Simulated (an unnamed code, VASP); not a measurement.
# Co in VASP and in the unnamed code

Contents of INCAR:

```
PREC = Accurate
ENCUT = 520
EDIFF = 1E-6
ISMEAR = 0
SIGMA = 0.15
LREAL = F
LASPH = T
NELM = 150
ALGO = Fast
ISIF = 2
LWAVE = F
LCHARG = F
ISPIN = 2
MAGMOM = 1.8 1.8
LORBIT = 11
LMAXMIX = 4
GGA = PS
NBANDS = 20
KPAR = 4
```

File KPOINTS:

```
regular mesh
0
Gamma
  18 18 8
```

Contents of POSCAR:

```
Co
1.0
    2.4564188806      0.0000000000      0.0000000000
   -1.2282094403      2.1273211530      0.0000000000
    0.0000000000      0.0000000000      3.9694710771
Co
2
Direct
    0.5835116137      0.1136405786      0.3262473100
    0.4164883863      0.8863594214      0.6737526900
```

Input for the unnamed code:

```yaml
crystal:
  lattice:
    - [2.4564188806, 0.0, 0.0]
    - [-1.2282094403, 2.127321153, 0.0]
    - [0.0, 0.0, 3.9694710771]
  atoms:
    - { symbol: Co, position: [0.5835116137, 0.1136405786, 0.32624731], spin: 1.8 }
    - { symbol: Co, position: [0.4164883863, 0.8863594214, 0.67375269], spin: 1.8 }
basis:
  ecutwfc: 420
kpoints:
  mp_grid: { grid: [18, 18, 8] }
hamiltonian:
  xc: pbesol
scf:
  occupations: { method: gaussian, width: 0.15 }
output:
  forces: true
  stress: true
  eigenvalues: true
  populations: true
  write_density: true
  write_potential: true
  elf: true
  volumetric_format: npy
magnetization:
  spin_polarized: true
```

Change from the starting cell: all atoms moved at random, sigma 0.4 Å a component.

Alike in both runs: task single point; functional PBEsol; k mesh 18 × 18 × 8; occupations gaussian, width 0.15 eV; collinear spin.

|  | VASP | unnamed code |
| --- | --- | --- |
| version | VASP 6.6.1 | unnamed code |
| potentials or method | VASP PAW PBE potentials, release 64 (Co) | scalar-relativistic, plane waves, PAW |
| plane-wave cutoff (eV) | 520 | 420 |
| valence electrons in the cell | 18 | 34 |

```tsv
	VASP	unnamed code	unnamed code less VASP
gap on the k mesh at the Fermi level (eV)	none	none	-
rms of the force components (eV/Å)	13.043	21.305	+8.2619
net moment per atom (μB)	0.85	0.91	+0.054
size of the moment on the site where the two differ most (μB)	0.82	0.75	-0.076
```

VASP's potentials were made for PBE, not for PBEsol. Site moments also hang on the region over which each program counts them. Atom by atom the forces differ by 8.275 eV/Å (rms over components). A gap of «none» marks a metal or a gap that the smearing closes. With one functional, cell and mesh, what is left measures potentials, basis and numerics. VASP's potentials hold 18 valence electrons a cell and the unnamed code's 34, so a difference there can come from the potentials and not from the codes.

Time and hardware:

- unnamed code: 75 s of wall time on 2 threads of an Arm Neoverse V2, started by `dft run input.yaml --threads 2 --pin off --max-ram 5120MiB --backend cpu --events-out ev --progress --plain --runs-dir out`.

Each run was timed once on a shared host, so it is rough. A time includes anything else that the run computed. The unnamed code was a development build.
